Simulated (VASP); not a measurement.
# MoS2 (R3m) in VASP: notebook

MoS2 is run at these levels: PBE+D3(BJ); tasks: single point.

Everything below comes from runs of VASP 6.6.1. Logs are shortened: lines on timing, memory, paths and dates and some standing lists are left out, and cuts for length are marked.

## (1) The cell of the first run

It takes space group R3m (No. 160, trigonal). The conventional cell has a = 3.153 Å, b = 3.153 Å, c = 20.585 Å, α = 90.00°, β = 90.00°, γ = 120.00°. Within 3.4 Å of Mo (site symmetry 3m) lie 6 S at 2.55 Å and 6 Mo at 3.15 Å. S (site symmetry 3m) has 3 Mo at 2.55 Å and 6 S at 3.15 Å within 3.4 Å. S (site symmetry 3m) has 3 Mo at 2.55 Å and 6 S at 3.15 Å within 3.4 Å.

## (2) Single point, PBE+D3(BJ)

Contents of INCAR:

```
SYSTEM = MoS2
ALGO     = Normal         ! electronic algorithm
EDIFF    = 1E-6           ! SCF threshold, eV
ENCUT    = 520            ! plane-wave cutoff, eV
GGA      = PE             ! functional
ISIF     = 2              ! what is computed and relaxed
ISMEAR   = 0              ! smearing method
IVDW     = 12             ! dispersion correction
LASPH    = .True.         ! aspherical terms in the spheres
LCHARG   = .False.        ! write CHGCAR
LREAL    = .False.        ! projectors in reciprocal space
LWAVE    = .False.        ! write WAVECAR
NBANDS   = 20             ! bands
NELM     = 100            ! most SCF steps
PREC     = Accurate       ! precision mode
SIGMA    = 0.05           ! smearing width, eV
```

Contents of KPOINTS:

```
k-points
0
Gamma
  12 12 12
  0 0 0
```

Contents of POSCAR:

```
MoS2
1.0
    1.5765748049      0.9102358880      6.8616000000
   -1.5765748049      0.9102358880      6.8616000000
    0.0000000000     -1.8204717761      6.8616000000
Mo S
1 2
Direct
    0.0000172156      0.0000172156      0.0000172156
    0.7535368444      0.7535368444      0.7535368444
    0.5797459400      0.5797459400      0.5797459400
```

Potentials or basis: VASP PAW PBE potentials, release 64 (Mo_sv, S).

On the command line:

```sh
$ cat potpaw_PBE.64/Mo_sv/POTCAR potpaw_PBE.64/S/POTCAR > POTCAR
$ mpirun -np 1 vasp_std > vasp.out
```

OUTCAR:

```text
SYSTEM = MoS2
   EDIFF = 1E-6
   ENCUT = 520
   GGA = PE
   ISIF = 2
   ISMEAR = 0
   IVDW = 12
   LASPH = .True.
   LREAL = .False.
   NELM = 100
   PREC = Accurate
 IVDW          = 12

 ion  position               nearest neighbor table
   1  0.000  0.000  0.000-   2 2.55   2 2.55   2 2.55   3 2.55   3 2.55   3 2.55
   2  0.754  0.754  0.754-   1 2.55   1 2.55   1 2.55
   3  0.580  0.580  0.580-   1 2.55   1 2.55   1 2.55

  LATTYP: Found a trigonal (rhomboedric) cell.
 ALAT       =     7.0989909175
 COS(alpha) =     0.9013570803

  Lattice vectors:

 A1 = (   1.5765748049,   0.9102358880,   6.8616000000)
 A2 = (  -1.5765748049,   0.9102358880,   6.8616000000)
 A3 = (   0.0000000000,  -1.8204717761,   6.8616000000)

Analysis of symmetry for initial positions (statically):
=====================================================================
 Subroutine PRICEL returns:
 Original cell was already a primitive cell.

 Routine SETGRP: Setting up the symmetry group for a
 trigonal (rhombohedral) supercell.

 Subroutine GETGRP returns: Found  6 space group operations
 (whereof  6 operations were pure point group operations)
 out of a pool of 12 trial point group operations.

The static configuration has the point symmetry C_3v.

Analysis of symmetry for dynamics (positions and initial velocities):
=====================================================================
 Subroutine PRICEL returns:
 Original cell was already a primitive cell.

 Routine SETGRP: Setting up the symmetry group for a
 trigonal (rhombohedral) supercell.

 Subroutine GETGRP returns: Found  6 space group operations
 (whereof  6 operations were pure point group operations)
 out of a pool of 12 trial point group operations.

The dynamic configuration has the point symmetry C_3v.

 Subroutine INISYM returns: Found  6 space group operations
 (whereof  6 operations are pure point group operations),
 and found     1 'primitive' translations

----------------------------------------------------------------------------------------

                                     Primitive cell

  volume of cell :      59.0806

  direct lattice vectors                    reciprocal lattice vectors
     1.576574805  0.910235888  6.861600000     0.317143214  0.183102720  0.048579534
    -1.576574805  0.910235888  6.861600000    -0.317143214  0.183102720  0.048579534
[... 85 lines left out ...]
   ENCUT  =  520.0 eV  38.22 Ry    6.18 a.u.  13.20 13.20 13.20*2*pi/ulx,y,z
   NELM   =    100;   NELMIN=  2; NELMDL= -5     # of ELM steps
   EDIFF  = 0.1E-05   stopping-criterion for ELM
   LREAL  =      F    real-space projection
   EDIFFG = 0.1E-04   stopping-criterion for IOM
   NSW    =      0    number of steps for IOM
   IBRION =     -1    ionic relax: 0-MD 1-quasi-New 2-CG
   NFREE  =      0    steps in history (QN), initial steepest desc. (CG)
   ISIF   =      2    stress and relaxation
   ISYM   =      2    0-nonsym 1-usesym 2-fastsym
   POTIM  = 0.5000    time-step for ionic-motion
   TEBEG  =    0.0;   TEEND  =   0.0 temperature during run
   PSTRESS=    0.0 pullay stress
   NELECT =      26.0000    total number of electrons
   NUPDOWN=      -1.0000    fix difference up-down
   EMIN   =  10.00;   EMAX   =-10.00  energy-range for DOS
   EFERMI =   0.00;   METHOD = LEGACY
   ISMEAR =     0;   SIGMA  =   0.05  broadening in eV -4-tet -1-fermi 0-gaus
   EFERMI_NEDOS =   21; number of points for ismear=-14 and -15
   IALGO  =     38    algorithm
   IMIX   =      4    mixing-type and parameters
     AMIX     =   0.40;   BMIX     =  1.00
     AMIX_MAG =   1.60;   BMIX_MAG =  1.00
  volume/ion in A,a.u.               =      19.69       132.90
  Fermi-wavevector in a.u.,A,eV,Ry     =   1.245234  2.353151 21.097291  1.550607
  Thomas-Fermi vector in A             =   2.379465
   LORBIT       =      0    0 simple, 1 ext, 2 COOP (PROOUT), +10 PAW based schemes
   GGA     = PE    functional components
   LHFCALC =     F    Hartree Fock is set to
   AEXX    =    0.0000 exact exchange contribution
   IVDW    =    12    specifies the selected vdW correction
   LEPSILON=     F    determine dielectric tensor
   LRPA    =     F    only Hartree local field effects (RPA)
 non-spin polarized calculation
 Gauss-broadening in eV      SIGMA  =   0.05
  energy-cutoff  :      520.00
  volume of cell :       59.08
 maximum number of plane-waves:      1605
 NGX is ok and might be reduce to    54

 number of electron      26.0000000 magnetization

 Free energy of the ion-electron system (eV)
  ---------------------------------------------------
  ext. energy  EPLUGINS =         0.00000000
  ---------------------------------------------------
  free energy    TOTEN  =       -21.11530387 eV

  energy without entropy =      -21.11530387  energy(sigma->0) =      -21.11530387

 E-fermi :   5.9794     XC(G=0): -10.3763

 val. band max:        5.7689596995   @ k =  -0.1667   0.5000   0.1667
 cond. band min:       6.6279546757   @ k =  -0.1667   0.1667   0.0000
 fundamental gap:      0.8589949762
 Fermi energy:         5.9794245063

 k-point     1 :       0.0000    0.0000    0.0000
  band No.  band energies     occupation
      1     -55.2873      2.00000
      2     -29.3910      2.00000
      3     -29.1207      2.00000
      4     -29.1207      2.00000
      5      -8.0066      2.00000
      6      -7.0432      2.00000
[... 541 lines left out ...]
     19      14.0376      0.00000
     20      14.8907      0.00000

 [... further k-points ...]

------------------------ aborting loop because EDIFF is reached ----------------------------------------

 Edisp (eV)   -1.15156

 E8    (eV) :    -0.4655

  FORCE on cell =-STRESS in cart. coord.  units (eV):
  Direction    XX          YY          ZZ          XY          YZ          ZX
  --------------------------------------------------------------------------------------
  -------------------------------------------------------------------------------------
  Total      -3.19767    -3.19767   -11.62686    -0.00000     0.00000     0.00000
  in kB     -86.71600   -86.71600  -315.30288    -0.00000     0.00000     0.00000
  external pressure =     -162.91 kB  Pullay stress =        0.00 kB

 VOLUME and BASIS-vectors are now :
 -----------------------------------------------------------------------------
  energy-cutoff  :      520.00
  volume of cell :       59.08
      direct lattice vectors                 reciprocal lattice vectors
     1.576574805  0.910235888  6.861600000     0.317143214  0.183102720  0.048579534
    -1.576574805  0.910235888  6.861600000    -0.317143214  0.183102720  0.048579534
     0.000000000 -1.820471776  6.861600000     0.000000000 -0.366205439  0.048579534

 POSITION                                       TOTAL-FORCE (eV/Angst)
 -----------------------------------------------------------------------------------
      0.00000     -0.00000      0.00035         0.000000      0.000000     -0.004723
      0.00000     -0.00000     15.51141         0.000000      0.000000     -3.039022
      0.00000     -0.00000     11.93395         0.000000     -0.000000      3.043745
 -----------------------------------------------------------------------------------
    total drift:                                0.000000     -0.000000     -0.000022

  FREE ENERGIE OF THE ION-ELECTRON SYSTEM (eV)
  ---------------------------------------------------
  free  energy   TOTEN  =       -22.2668623161 eV

  energy  without entropy=      -22.2668623161  energy(sigma->0) =      -22.26686232
```

OSZICAR:

```text
N       E                     dE             d eps       ncg     rms          rms(c)
DAV:   1     0.177020137845E+03    0.17702E+03   -0.13233E+04  7624   0.121E+03
DAV:   2    -0.154006015763E+02   -0.19242E+03   -0.18690E+03  9456   0.307E+02
DAV:   3    -0.227175467114E+02   -0.73169E+01   -0.72341E+01  9272   0.555E+01
DAV:   4    -0.228096063433E+02   -0.92060E-01   -0.92003E-01  9392   0.662E+00
DAV:   5    -0.228111011487E+02   -0.14948E-02   -0.14947E-02  9384   0.813E-01    0.177E+01
DAV:   6    -0.222194625023E+02    0.59164E+00   -0.19534E+01  8212   0.223E+01    0.929E+00
DAV:   7    -0.212577645133E+02    0.96170E+00   -0.97953E+00  7748   0.149E+01    0.457E+00
DAV:   8    -0.211177180234E+02    0.14005E+00   -0.77566E-01  8600   0.484E+00    0.171E+00
DAV:   9    -0.211178388297E+02   -0.12081E-03   -0.47374E-02  8876   0.131E+00    0.669E-01
DAV:  10    -0.211153079340E+02    0.25309E-02   -0.20740E-02  8656   0.890E-01    0.212E-01
DAV:  11    -0.211153035360E+02    0.43980E-05   -0.83881E-04  8580   0.192E-01    0.627E-02
DAV:  12    -0.211152877732E+02    0.15763E-04   -0.93829E-05  8880   0.571E-02    0.423E-02
DAV:  13    -0.211153038513E+02   -0.16078E-04   -0.77103E-05  7960   0.552E-02    0.135E-02
DAV:  14    -0.211153038672E+02   -0.15896E-07   -0.28905E-06  8912   0.115E-02
   1 F= -.22266862E+02 E0= -.22266862E+02  d E =-.776432E-11
```

Wall time 6.8 min (1 thread of Intel Xeon 6975P-C (Granite Rapids), shared host); peak memory 0.49 GiB.

Results:

```yaml
Free_energy: -22.2669 eV
Pressure: -16.3 GPa
Largest_force: 3.044 eV/Å
Band_gap_on_the_k_mesh: 0.86 eV (least direct gap 1.51 eV)
Dispersion_energy_per_atom: -0.384 eV
```

Forces in eV/Å, atoms in the order of the input:
```
Mo   0.000  0.000 -0.005
S    0.000  0.000 -3.039
S    0.000  0.000  3.044
```

Stress tensor (GPa, compression positive):
```
 -8.67   0.00   0.00
  0.00  -8.67   0.00
  0.00   0.00 -31.53
```

Caveat: the stress differs along the axes, from -32 to -9 GPa; forces of over 1 eV/Å act on the atoms, so gaps and moduli don't describe the material at rest. A hybrid or GW would open this gap; PBE tends to underestimate it.

## (3) Single point, PBE+D3(BJ)

This run uses another cell than the first one, of 20.35 Å³/atom.

Contents of INCAR:

```
SYSTEM = MoS2
PREC     = Accurate       ! precision mode
ENCUT    = 520            ! plane-wave cutoff, eV
EDIFF    = 1E-6           ! SCF threshold, eV
ISMEAR   = 0              ! smearing method
SIGMA    = 0.05           ! smearing width, eV
LREAL    = .FALSE.        ! projectors in reciprocal space
LASPH    = .TRUE.         ! aspherical terms in the spheres
NELM     = 80             ! most SCF steps
ALGO     = Normal         ! electronic algorithm
ISIF     = 2              ! what is computed and relaxed
LWAVE    = .FALSE.        ! write WAVECAR
LCHARG   = .FALSE.        ! write CHGCAR
GGA      = PE             ! functional
IVDW     = 12             ! dispersion correction
NBANDS   = 20             ! bands
```

Contents of KPOINTS:

```
regular mesh
0
G
  12 12 12
  0 0 0
```

Contents of POSCAR:

```
MoS2
1.0
    1.6554000000      0.9557456356      6.4297333333
   -1.6554000000      0.9557456356      6.4297333333
    0.0000000000     -1.9114912713      6.4297333333
Mo S
1 2
Direct
    0.0000172156      0.0000172156      0.0000172156
    0.7535368444      0.7535368444      0.7535368444
    0.5797459400      0.5797459400      0.5797459400
```

Potentials or basis: VASP PAW PBE potentials, release 64 (Mo_sv, S).

On the command line:

```sh
$ cat potpaw_PBE.64/Mo_sv/POTCAR potpaw_PBE.64/S/POTCAR > POTCAR
$ mpirun -np 1 vasp_std > vasp.out
```

Run time: 5.2 min. Hardware: 1 thread of Intel Xeon 6975P-C (Granite Rapids), shared host; peak memory 0.49 GiB.

It converged, with:

| Property | Result |
| --- | --- |
| Free energy | -22.4481 eV |
| Pressure | -18.3 GPa |
| Largest force | 2.297 eV/Å |
| Band gap on the k mesh | 0.94 eV (least direct gap 1.47 eV) |
| Dispersion energy per atom | -0.371 eV |

Forces in eV/Å, atoms in the order of the input:
```
Mo   0.000  0.000 -0.002
S    0.000  0.000 -2.295
S    0.000  0.000  2.297
```

Stress tensor (GPa, compression positive):
```
-16.50   0.00   0.00
  0.00 -16.50   0.00
  0.00   0.00 -21.76
```

Levels at points of the mesh, in eV from the valence-band top:
```csv
k point,band 9,band 10,band 11,band 12,band 13,band 14,band 15,band 16,band 17,band 18
"(0.00, 0.00, 0.00)",-2.41,-1.58,-1.58,-0.99,-0.81,1.92,1.92,2.06,2.06,5.00
"(0.50, 0.00, 0.00)",-4.06,-3.03,-2.02,-1.15,-1.00,1.54,1.84,2.93,3.13,5.25
"(0.50, 0.50, 0.00)",-3.78,-2.95,-2.48,-1.35,-0.88,1.51,1.94,2.74,3.26,5.90
"(0.50, 0.50, 0.50)",-2.43,-2.43,-1.54,-1.54,0.00,1.93,1.93,2.02,2.02,5.51
```

Caveat: the stress differs along the axes, from -22 to -17 GPa; forces of over 1 eV/Å act on the atoms, so gaps and moduli don't describe the material at rest. PBE gaps usually lie below the measured ones, often by a third to a half.

## (4) Single point, PBE+D3(BJ)

This run uses another cell than the first one, of 20.69 Å³/atom.

Contents of INCAR:

```
SYSTEM = MoS2
  PREC = Accurate
  ENCUT = 520
  EDIFF = 1E-6
  ISMEAR = 0
  SIGMA = 0.05
  LREAL = .FALSE.
  LASPH = .TRUE.
  NELM = 60
  ALGO = Normal
  ISIF = 2
  LWAVE = .FALSE.
  LCHARG = .FALSE.
  GGA = PE
  IVDW = 12
  NBANDS = 20
```

KPOINTS is that of step 3.

Contents of POSCAR:

```
MoS2
1.0
    1.6160000000      0.9329980350      6.8616000000
   -1.6160000000      0.9329980350      6.8616000000
    0.0000000000     -1.8659960700      6.8616000000
Mo S
1 2
Direct
    0.0000172156      0.0000172156      0.0000172156
    0.7535368444      0.7535368444      0.7535368444
    0.5797459400      0.5797459400      0.5797459400
```

On the command line:

```sh
$ cat potpaw_PBE.64/Mo_sv/POTCAR potpaw_PBE.64/S/POTCAR > POTCAR
$ mpirun -np 1 vasp_std > vasp.out
```

Wall time 6.2 min (1 thread of Intel Xeon 6975P-C (Granite Rapids), shared host); peak memory 0.5 GiB.

It converged, with:

```yaml
Free_energy: -22.0572 eV
Pressure: -19.7 GPa
Largest_force: 3.224 eV/Å
Band_gap_on_the_k_mesh: 0.91 eV (least direct gap 1.58 eV)
Dispersion_energy_per_atom: -0.365 eV
```

Forces on the atoms (eV/Å):
```
Mo   0.000  0.000 -0.004
S    0.000  0.000 -3.220
S    0.000  0.000  3.224
```

Stress tensor (GPa, compression positive):
```
-13.62   0.00   0.00
  0.00 -13.62   0.00
  0.00   0.00 -31.74
```

Levels at points of the mesh, in eV from the valence-band top:
| k point | band 10 | band 11 | band 12 | band 13 | band 14 | band 15 | band 16 | band 17 |
| --- | --- | --- | --- | --- | --- | --- | --- | --- |
| (0.00, 0.00, 0.00) | -1.32 | -0.96 | -0.79 | -0.79 | 2.25 | 2.25 | 2.34 | 2.34 |
| (0.50, 0.00, 0.00) | -2.32 | -2.07 | -0.83 | -0.50 | 2.10 | 2.17 | 3.07 | 3.24 |
| (0.50, 0.50, 0.00) | -2.42 | -2.27 | -0.69 | -0.64 | 2.08 | 2.29 | 2.91 | 3.28 |
| (0.50, 0.50, 0.50) | -1.65 | -0.77 | -0.77 | -0.24 | 2.18 | 2.18 | 2.40 | 2.40 |

Caveat: the stress differs along the axes, from -32 to -14 GPa; forces of over 1 eV/Å act on the atoms, so gaps and moduli don't describe the material at rest. A k mesh can miss the band edges.

(Part 1 of 2 ends here.)
